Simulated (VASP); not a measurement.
# ZnSb2C (P3m1) in VASP: further runs, part 2 of 2

VASP 6.6.1. The steps go on from the part before.

### Step 3. Single point, PBEsol

Contents of INCAR:

```
ALGO = Normal
EDIFF = 1E-6
ENCUT = 600
GGA = PS
GGA_COMPAT = F
ISIF = 2
ISMEAR = -1
LASPH = T
LCHARG = F
LREAL = F
LWAVE = F
NBANDS = 21
NELM = 120
PREC = Accurate
SIGMA = 0.02
```

Contents of KPOINTS:

```
k-points
0
Gamma
  6 6 4
```

Contents of POSCAR:

```
ZnSb2C
1.0
    3.8930571189      0.0000000000      0.0000000000
   -1.9465285594      3.3714863633      0.0000000000
    0.0000000000      0.0000000000      6.6959902964
Zn C Sb
1 1 2
Direct
    0.3333333333      0.6666666667      0.0095565450
    0.6666666667      0.3333333333      0.5078208581
    0.3333333333      0.6666666667      0.3981606298
    0.6666666667      0.3333333333      0.8344619671
```

Potentials or basis: VASP PAW PBE potentials, release 64 (Zn, C, Sb).

Command:

```console
$ cat potpaw_PBE.64/Zn/POTCAR potpaw_PBE.64/C/POTCAR potpaw_PBE.64/Sb/POTCAR > POTCAR
$ mpirun -np 1 vasp_std > vasp.out
```

OUTCAR:

```text
EDIFF = 1E-6
   ENCUT = 600
   GGA = PS
   ISIF = 2
   ISMEAR = -1
   LASPH = T
   LREAL = F
   NELM = 120
   PREC = Accurate

 ion  position               nearest neighbor table
   1  0.333  0.667  0.010-   4 2.54   4 2.54   4 2.54   3 2.60
   2  0.667  0.333  0.508-   4 2.19   3 2.36   3 2.36   3 2.36
   3  0.333  0.667  0.398-   2 2.36   2 2.36   2 2.36   1 2.60   4 3.69   4 3.69   4 3.69
   4  0.667  0.333  0.834-   2 2.19   1 2.54   1 2.54   1 2.54   3 3.69   3 3.69   3 3.69

  LATTYP: Found a hexagonal cell.
 ALAT       =     3.8930571189
 C/A-ratio  =     1.7199825463

  Lattice vectors:

 A1 = (   3.8930571189,   0.0000000000,   0.0000000000)
 A2 = (  -1.9465285594,   3.3714863633,   0.0000000000)
 A3 = (   0.0000000000,   0.0000000000,   6.6959902964)

Analysis of symmetry for initial positions (statically):
=====================================================================
 Subroutine PRICEL returns:
 Original cell was already a primitive cell.

 Routine SETGRP: Setting up the symmetry group for a
 hexagonal supercell.

 Subroutine GETGRP returns: Found  6 space group operations
 (whereof  6 operations were pure point group operations)
 out of a pool of 24 trial point group operations.

The static configuration has the point symmetry C_3v.

Analysis of symmetry for dynamics (positions and initial velocities):
=====================================================================
 Subroutine PRICEL returns:
 Original cell was already a primitive cell.

 Routine SETGRP: Setting up the symmetry group for a
 hexagonal supercell.

 Subroutine GETGRP returns: Found  6 space group operations
 (whereof  6 operations were pure point group operations)
 out of a pool of 24 trial point group operations.

The dynamic configuration has the point symmetry C_3v.

 Subroutine INISYM returns: Found  6 space group operations
 (whereof  6 operations are pure point group operations),
 and found     1 'primitive' translations

----------------------------------------------------------------------------------------

                                     Primitive cell

  volume of cell :      87.8875

  direct lattice vectors                    reciprocal lattice vectors
     3.893057119  0.000000000  0.000000000     0.256867539  0.148302543  0.000000000
    -1.946528559  3.371486363  0.000000000     0.000000000  0.296605085  0.000000000
     0.000000000  0.000000000  6.695990296     0.000000000  0.000000000  0.149343108

  length of vectors
     3.893057119  3.893057119  6.695990296     0.296605085  0.296605085  0.149343108

  position of ions in fractional coordinates (direct lattice)
     0.333333333  0.666666667  0.009556545
     0.666666667  0.333333333  0.507820858
     0.333333333  0.666666667  0.398160630
     0.666666667  0.333333333  0.834461967

  ion indices of the primitive-cell ions
   primitive index   ion index
                 1           1
                 2           2
                 3           3
                 4           4

----------------------------------------------------------------------------------------

 KPOINTS: k-points

Automatic generation of k-mesh.
 Grid dimensions read from file:
 generate k-points for:    6    6    4

 Generating k-lattice:

  Cartesian coordinates                     Fractional coordinates (reciprocal lattice)
     0.042811256  0.024717090  0.000000000     0.166666667  0.000000000  0.000000000
     0.000000000  0.049434181  0.000000000     0.000000000  0.166666667  0.000000000
     0.000000000  0.000000000  0.037335777     0.000000000  0.000000000  0.250000000

  Length of vectors
     0.049434181  0.049434181  0.037335777

  Shift w.r.t. Gamma in fractional coordinates (k-lattice)
     0.000000000  0.000000000  0.000000000

 Subroutine IBZKPT returns following result:
 ===========================================

 Found     24 irreducible k-points:

 Following reciprocal coordinates:
            Coordinates               Weight
  0.000000  0.000000  0.000000      1.000000
  0.166667  0.000000  0.000000      6.000000
  0.333333 -0.000000  0.000000      6.000000
  0.500000  0.000000  0.000000      3.000000
  0.166667  0.166667  0.000000      6.000000
  0.333333  0.166667  0.000000     12.000000
[... 16 lines left out ...]
  0.333333  0.166667  0.500000     12.000000
  0.333333  0.333333  0.500000      2.000000
   k-points           NKPTS =     24   k-points in BZ     NKDIM =     24   number of bands    NBANDS=     21
   number of dos      NEDOS =    301   number of ions     NIONS =      4
   total plane-waves  NPLWV =  55296
   dimension x,y,z NGX =    32 NGY =   32 NGZ =   54
   dimension x,y,z NGXF=    64 NGYF=   64 NGZF=  108
   ions per type =               1   1   2
   NGX,Y,Z   is equivalent  to a cutoff of  13.67, 13.67, 13.41 a.u.
   NGXF,Y,Z  is equivalent  to a cutoff of  27.33, 27.33, 26.81 a.u.
 SYSTEM =  unknown system
   PREC   = accura    normal or accurate (medium, high low for compatibility)
   ISTART =      0    job   : 0-new  1-cont  2-samecut
   ICHARG =      2    charge: 1-file 2-atom 10-const
   ISPIN  =      1    spin polarized calculation?
   LNONCOLLINEAR =      F non collinear calculations
   LSORBIT =      F    spin-orbit coupling
   LASPH  =      T    aspherical Exc in radial PAW
   ENCUT  =  600.0 eV  44.10 Ry    6.64 a.u.   7.78  7.78 13.37*2*pi/ulx,y,z
   NELM   =    120;   NELMIN=  2; NELMDL= -5     # of ELM steps
   EDIFF  = 0.1E-05   stopping-criterion for ELM
   LREAL  =      F    real-space projection
   EDIFFG = 0.1E-04   stopping-criterion for IOM
   NSW    =      0    number of steps for IOM
   IBRION =     -1    ionic relax: 0-MD 1-quasi-New 2-CG
   NFREE  =      0    steps in history (QN), initial steepest desc. (CG)
   ISIF   =      2    stress and relaxation
   ISYM   =      2    0-nonsym 1-usesym 2-fastsym
   POTIM  = 0.5000    time-step for ionic-motion
   TEBEG  =    0.0;   TEEND  =   0.0 temperature during run
   PSTRESS=    0.0 pullay stress
   NELECT =      26.0000    total number of electrons
   NUPDOWN=      -1.0000    fix difference up-down
   EMIN   =  10.00;   EMAX   =-10.00  energy-range for DOS
   EFERMI =   0.00;   METHOD = LEGACY
   ISMEAR =    -1;   SIGMA  =   0.02  broadening in eV -4-tet -1-fermi 0-gaus
   EFERMI_NEDOS =   21; number of points for ismear=-14 and -15
   IALGO  =     38    algorithm
   IMIX   =      4    mixing-type and parameters
     AMIX     =   0.40;   BMIX     =  1.00
     AMIX_MAG =   1.60;   BMIX_MAG =  1.00
  volume/ion in A,a.u.               =      21.97       148.27
  Fermi-wavevector in a.u.,A,eV,Ry     =   1.090830  2.061369 16.189700  1.189909
  Thomas-Fermi vector in A             =   2.227062
   LORBIT       =      0    0 simple, 1 ext, 2 COOP (PROOUT), +10 PAW based schemes
   GGA     = PS    functional components
   LHFCALC =     F    Hartree Fock is set to
   AEXX    =    0.0000 exact exchange contribution
   IVDW    =     0    specifies the selected vdW correction
   LEPSILON=     F    determine dielectric tensor
   LRPA    =     F    only Hartree local field effects (RPA)
 non-spin polarized calculation
  energy-cutoff  :      600.00
  volume of cell :       87.89
 maximum number of plane-waves:      2970
 NGX is ok and might be reduce to    32
   NGX = 15   NGY = 15   NGZ = 27

 number of electron      26.0000007 magnetization

 Free energy of the ion-electron system (eV)
  ---------------------------------------------------
  ext. energy  EPLUGINS =         0.00000000
  ---------------------------------------------------
  free energy    TOTEN  =       -17.08193211 eV

  energy without entropy =      -17.07723207  energy(sigma->0) =      -17.07958209

 E-fermi :   5.5553     XC(G=0):  -9.9066

 val. band max:        5.5175419893   @ k =   0.3333  -0.0000   0.5000
 cond. band min:       5.5638998547   @ k =   0.0000   0.3333   0.2500
 fundamental gap:      0.0463578654
 Fermi energy:         5.5553292584

 k-point     1 :       0.0000    0.0000    0.0000
  band No.  band energies     occupation
      1      -8.1059      2.00000
      2      -4.9298      2.00000
      3      -2.2692      2.00000
      4      -1.9936      2.00000
      5      -1.9936      2.00000
      6      -1.8909      2.00000
[... 550 lines left out ...]
      5      -1.8797      2.00000
      6      -1.8372      2.00000
[... 13 lines left out ...]
     20      12.6220      0.00000
     21      13.7774      0.00000

------------------------ aborting loop because EDIFF is reached ----------------------------------------

  FORCE on cell =-STRESS in cart. coord.  units (eV):
  Direction    XX          YY          ZZ          XY          YZ          ZX
  --------------------------------------------------------------------------------------
  -------------------------------------------------------------------------------------
  Total       -0.9281340     -0.9281340     -0.3894597     -0.0000000      0.0000000     -0.0000000
  in kB      -16.9197623    -16.9197623     -7.0997994     -0.0000000      0.0000000     -0.0000000
  external PRESSURE =     -13.6464413 kB  Pullay stress =       0.0000000 kB

 VOLUME and BASIS-vectors are now :
 -----------------------------------------------------------------------------
  energy-cutoff  :      600.00
  volume of cell :       87.89
      direct lattice vectors                 reciprocal lattice vectors
     3.893057119  0.000000000  0.000000000     0.256867539  0.148302543  0.000000000
    -1.946528559  3.371486363  0.000000000     0.000000000  0.296605085  0.000000000
     0.000000000  0.000000000  6.695990296     0.000000000  0.000000000  0.149343108

 POSITION                                       TOTAL-FORCE (eV/Angst)
 -----------------------------------------------------------------------------------
     -0.00000      2.24766      0.06399        -0.000000      0.000000      0.102530
      1.94653      1.12383      3.40036         0.000000     -0.000000     -0.118920
     -0.00000      2.24766      2.66608         0.000000     -0.000000      0.099885
      1.94653      1.12383      5.58755         0.000000     -0.000000     -0.083496
 -----------------------------------------------------------------------------------
    total drift:                                0.000002     -0.000001     -0.000016

  FREE ENERGIE OF THE ION-ELECTRON SYSTEM (eV)
  ---------------------------------------------------
  free  energy   TOTEN  =       -17.0819321135 eV

  energy  without entropy=      -17.0772320719  energy(sigma->0) =      -17.07958209
```

OSZICAR:

```text
N       E                     dE             d eps       ncg     rms          rms(c)
DAV:   1     0.157661769478E+03    0.15766E+03   -0.11868E+04  1008   0.134E+03
DAV:   2    -0.289294530202E+01   -0.16055E+03   -0.15453E+03  1130   0.292E+02
DAV:   3    -0.180026002453E+02   -0.15110E+02   -0.14783E+02  1244   0.835E+01
DAV:   4    -0.184145284934E+02   -0.41193E+00   -0.40993E+00  1178   0.138E+01
DAV:   5    -0.184200220044E+02   -0.54935E-02   -0.54929E-02  1235   0.171E+00    0.748E+00
DAV:   6    -0.172871332643E+02    0.11329E+01   -0.92992E+00  1394   0.373E+01    0.482E+00
DAV:   7    -0.170964872990E+02    0.19065E+00   -0.15078E+00  1199   0.115E+01    0.251E+00
DAV:   8    -0.170894878822E+02    0.69994E-02   -0.23138E-01  1114   0.246E+00    0.909E-01
DAV:   9    -0.170840786099E+02    0.54093E-02   -0.37647E-02  1181   0.116E+00    0.337E-01
DAV:  10    -0.170822578598E+02    0.18208E-02   -0.10550E-02  1210   0.651E-01    0.130E-01
DAV:  11    -0.170819085479E+02    0.34931E-03   -0.19157E-03  1157   0.432E-01    0.654E-02
DAV:  12    -0.170819581700E+02   -0.49622E-04   -0.44405E-04  1155   0.187E-01    0.298E-02
DAV:  13    -0.170819326121E+02    0.25558E-04   -0.11379E-04  1560   0.797E-02    0.854E-03
DAV:  14    -0.170819323105E+02    0.30155E-06   -0.14860E-05  1093   0.236E-02    0.433E-03
DAV:  15    -0.170819321135E+02    0.19700E-06   -0.18677E-06   839   0.826E-03
   1 F= -.17081932E+02 E0= -.17079582E+02  d E =-.470004E-02
```

Run time: 46 s. Hardware: 1 thread of Intel Xeon 8481C, shared host; peak memory 0.26 GiB.

Results:

```
Free energy            : -17.0819 eV
Pressure               : -1.4 GPa
Largest force          : 0.119 eV/Å
Band gap on the k mesh : zero (bands 13 and 14 overlap by 2.01 eV)
```

Forces in eV/Å, atoms in the order of the input:
```
Zn   0.000  0.000  0.103
C    0.000  0.000 -0.119
Sb   0.000  0.000  0.100
Sb   0.000  0.000 -0.083
```

Stress tensor (GPa, compression positive):
```
-1.69  0.00  0.00
 0.00 -1.69  0.00
 0.00  0.00 -0.71
```

Levels at points of the mesh, in eV from the Fermi level:
```csv
k point,band 10,band 11,band 12,band 13,band 14,band 15,band 16,band 17
"(0.00, 0.00, 0.00)",-2.56,-2.15,-0.78,1.74,1.74,2.14,2.41,2.41
"(0.50, 0.00, 0.00)",-4.80,-3.84,-2.94,-0.13,-0.11,2.65,3.30,3.78
"(0.00, 0.00, 0.50)",-2.50,-2.50,-1.17,1.27,1.27,2.75,2.94,2.94
"(0.50, 0.00, 0.50)",-3.73,-3.49,-2.06,-0.54,-0.19,1.25,2.60,3.48
```

Caveat: the PAW data sets were made with another functional, which shifts forces and pressure a little; spin-orbit coupling is left out, which moves the levels of the heavy elements.

### Step 4. Single point, PBE, collinear spin, zero start

Contents of INCAR:

```
ALGO = Normal
EDIFF = 1E-6
ENCUT = 600
GGA = PE
GGA_COMPAT = False
ISIF = 2
ISMEAR = -1
ISPIN = 2
LASPH = True
LCHARG = False
LORBIT = 11
LREAL = False
LWAVE = False
MAGMOM = 0 0 0 0
NBANDS = 25
NELM = 200
PREC = Accurate
SIGMA = 0.02
```

KPOINTS is that of step 3.

POSCAR is that of step 3.

Command:

```console
$ cat potpaw_PBE.64/Zn/POTCAR potpaw_PBE.64/C/POTCAR potpaw_PBE.64/Sb/POTCAR > POTCAR
$ mpirun -np 1 vasp_std > vasp.out
```

It took 1.8 min on 1 thread of Intel Xeon 8481C, shared host; peak memory 0.33 GiB.

It converged, with:

```
Free energy                                           : -15.3700 eV
Pressure                                              : 1.8 GPa
Largest force                                         : 0.165 eV/Å
Band gap on the k mesh                                : zero (filled and empty bands overlap)
Net moment                                            : 0.00 μB per cell
Valence electrons inside the program's atomic spheres : Zn 10.90; C 2.21; Sb 2.34, 2.50
```

Forces in eV/Å, atoms in the order of the input:
```
Zn   0.000  0.000  0.165
C    0.000  0.000 -0.157
Sb   0.000  0.000  0.121
Sb   0.000  0.000 -0.128
```

Stress tensor (GPa, compression positive):
```
1.41 0.00 0.00
0.00 1.41 0.00
0.00 0.00 2.52
```

Levels at points of the mesh, in eV from the Fermi level:
Spin up:
| k point | band 10 | band 11 | band 12 | band 13 | band 14 | band 15 | band 16 | band 17 |
| --- | --- | --- | --- | --- | --- | --- | --- | --- |
| (0.00, 0.00, 0.00) | -2.57 | -2.17 | -0.79 | 1.73 | 1.73 | 2.15 | 2.41 | 2.41 |
| (0.50, 0.00, 0.00) | -4.79 | -3.84 | -2.94 | -0.12 | -0.11 | 2.66 | 3.33 | 3.78 |
| (0.00, 0.00, 0.50) | -2.52 | -2.52 | -1.17 | 1.27 | 1.27 | 2.76 | 2.94 | 2.94 |
| (0.50, 0.00, 0.50) | -3.73 | -3.49 | -2.07 | -0.54 | -0.18 | 1.28 | 2.64 | 3.51 |
Spin down:
```csv
k point,band 11,band 12,band 13,band 14,band 15,band 16
"(0.00, 0.00, 0.00)",-2.17,-0.79,1.73,1.73,2.15,2.41
"(0.50, 0.00, 0.00)",-3.84,-2.94,-0.12,-0.11,2.66,3.33
"(0.00, 0.00, 0.50)",-2.52,-1.17,1.27,1.27,2.76,2.94
"(0.50, 0.00, 0.50)",-3.49,-2.07,-0.54,-0.18,1.28,2.64
```

Caveat: spin-orbit coupling is left out, which moves the levels of the heavy elements.

### Step 5. Single point, PBE

Contents of INCAR:

```
SYSTEM = ZnSb2C
PREC = Accurate
ENCUT = 600
EDIFF = 1E-6
ISMEAR = 1
SIGMA = 0.001
LREAL = .FALSE.
LASPH = .TRUE.
NELM = 120
ALGO = Normal
ISIF = 2
LWAVE = .FALSE.
LCHARG = .FALSE.
GGA = PE
NBANDS = 21
GGA_COMPAT = .FALSE.
```

Contents of KPOINTS:

```
regular mesh
0
G
  6 6 4
  0 0 0
```

POSCAR is that of step 4.

Command:

```console
$ cat potpaw_PBE.64/Zn/POTCAR potpaw_PBE.64/C/POTCAR potpaw_PBE.64/Sb/POTCAR > POTCAR
$ mpirun -np 1 vasp_std > vasp.out
```

It took 74 s on 1 thread of Intel Xeon 8481C, shared host; peak memory 0.26 GiB.

Results (log left out):

```
Free energy            : -15.3665 eV
Pressure               : 1.7 GPa
Largest force          : 0.169 eV/Å
Band gap on the k mesh : zero (bands 13 and 14 overlap by 1.99 eV)
```

Forces on the atoms (eV/Å):
```
Zn   0.000  0.000  0.169
C    0.000  0.000 -0.136
Sb   0.000  0.000  0.087
Sb   0.000  0.000 -0.121
```

Stress tensor (GPa, compression positive):
```
1.26 0.00 0.00
0.00 1.26 0.00
0.00 0.00 2.61
```

Levels at points of the mesh, in eV from the Fermi level:
| k point | band 11 | band 12 | band 13 | band 14 | band 15 | band 16 |
| --- | --- | --- | --- | --- | --- | --- |
| (0.00, 0.00, 0.00) | -2.18 | -0.80 | 1.73 | 1.73 | 2.14 | 2.40 |
| (0.50, 0.00, 0.00) | -3.85 | -2.94 | -0.12 | -0.12 | 2.66 | 3.33 |
| (0.00, 0.00, 0.50) | -2.53 | -1.18 | 1.26 | 1.26 | 2.75 | 2.93 |
| (0.50, 0.00, 0.50) | -3.50 | -2.08 | -0.54 | -0.18 | 1.28 | 2.63 |

Caveat: spin-orbit coupling is left out, which moves the levels of the heavy elements.

### Step 6. The runs side by side

| level | spin | smearing | gap on the mesh (eV) | pressure (GPa) | largest force (eV/Å) |
| --- | --- | --- | --- | --- | --- |
| PBE | off | methfessel-paxton 0.2 eV | none | 1.8 | 0.16 |
| PBEsol | off | fermi-dirac 0.02 eV | none | -1.4 | 0.12 |
| PBE | collinear, zero start | fermi-dirac 0.02 eV | none | 1.8 | 0.16 |
| PBE | off | methfessel-paxton 0.001 eV | none | 1.7 | 0.17 |

Alike in all rows: task single point; potentials or basis VASP PAW PBE potentials, release 64 (Zn, C, Sb); cell as given; k mesh 6 × 6 × 4; cutoff (eV) 600.

The pressure there spans -1.4 GPa (PBEsol) to 1.8 GPa (PBE); a positive pressure means that this level wants a larger cell, a negative one a smaller.

Caveats: spin-orbit coupling is left out, which moves the levels of the heavy elements; the PAW data sets were made with another functional, which shifts forces and pressure a little (at least some runs).

Total energies depend on the potentials used, so only differences within one code and one set of settings carry meaning.

The gap in the log of VASP goes by the Fermi energy; the results here count the filled bands.